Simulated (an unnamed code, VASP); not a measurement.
# One calculation of MnO, two programs

File INCAR:

```
SYSTEM = MnO
PREC     = Accurate       ! precision mode
ENCUT    = 520            ! plane-wave cutoff, eV
EDIFF    = 1E-7           ! SCF threshold, eV
ISMEAR   = 0              ! smearing method
SIGMA    = 0.1            ! smearing width, eV
LREAL    = .FALSE.        ! projectors in reciprocal space
LASPH    = .TRUE.         ! aspherical terms in the spheres
NELM     = 150            ! most SCF steps
ALGO     = Normal         ! electronic algorithm
ISIF     = 2              ! what is computed and relaxed
LWAVE    = .FALSE.        ! write WAVECAR
LCHARG   = .FALSE.        ! write CHGCAR
ISPIN    = 2              ! spin polarisation
MAGMOM   = 4.44 0.25      ! initial moments
LORBIT   = 11             ! projections on sites
LMAXMIX  = 4              ! l up to which the mixer works
GGA      = PE             ! functional
NBANDS   = 20             ! bands
```

KPOINTS

```
Automatic mesh
0
G
  16 16 16
  0 0 0
```

File POSCAR:

```
MnO
1.0
    0.0000000000      2.2930356240      2.2930356240
    2.2930356240      0.0000000000      2.2930356240
    2.2930356240      2.2930356240      0.0000000000
Mn O
1 1
Direct
    0.0000000000      0.0000000000      0.0000000000
    0.5000000000      0.5000000000      0.5000000000
```

Input for the unnamed code:

```yaml
crystal:
  lattice:
    - [0.0, 2.293035624, 2.293035624]
    - [2.293035624, 0.0, 2.293035624]
    - [2.293035624, 2.293035624, 0.0]
  atoms:
    - { symbol: Mn, position: [0.0, 0.0, 0.0], spin: 4.44 }
    - { symbol: O, position: [0.5, 0.5, 0.5], spin: 0.25 }
basis:
  ecutwfc: 420
kpoints:
  mp_grid: { grid: [16, 16, 16] }
hamiltonian:
  xc: pbe
scf:
  occupations: { method: gaussian, width: 0.1 }
output:
  forces: true
  stress: true
  eigenvalues: true
  populations: true
magnetization:
  spin_polarized: true
```

Alike in both runs: task single point; functional PBE; k mesh 16 × 16 × 16; occupations gaussian, width 0.1 eV; collinear spin.

|  | VASP | unnamed code |
| --- | --- | --- |
| version | VASP 6.6.1 | unnamed code |
| potentials or method | VASP PAW PBE potentials, release 64 (Mn_pv, O) | scalar-relativistic, plane waves, PAW |
| plane-wave cutoff (eV) | 520 | 420 |
| valence electrons in the cell | 19 | 21 |

```tsv
	VASP	unnamed code	unnamed code less VASP
gap on the k mesh at the Fermi level (eV)	none	none	-
pressure (GPa)	-9.1	-9.2	-0.03
net moment per atom (μB)	2.47	2.47	0.000
size of the moment on the site where the two differ most (μB)	4.47	4.23	-0.241
```

Site moments also hang on the region over which each program counts them. A gap of «none» marks a metal or a gap that the smearing closes. With one functional, cell and mesh, what is left measures potentials, basis and numerics. VASP's potentials hold 19 valence electrons a cell and the unnamed code's 21, so a difference there can come from the potentials and not from the codes.

How long it took:

|  | unnamed code | VASP |
| --- | --- | --- |
| wall time | 8.8 s | not given |
| run on | 1 thread | 1 core |
| processor | Arm Neoverse V2 | Intel Xeon 8259CL |
| launch command | `dft run input.yaml --threads 1 --pin off --max-ram 2560MiB --backend cpu --events-out ev --progress --plain --runs-dir out` | `mpirun -np 1 vasp_std > vasp.out` |

Each run was timed once on a shared host, so it is rough. A time includes anything else that the run computed. The unnamed code was a development build. These times show the scale of the cost.
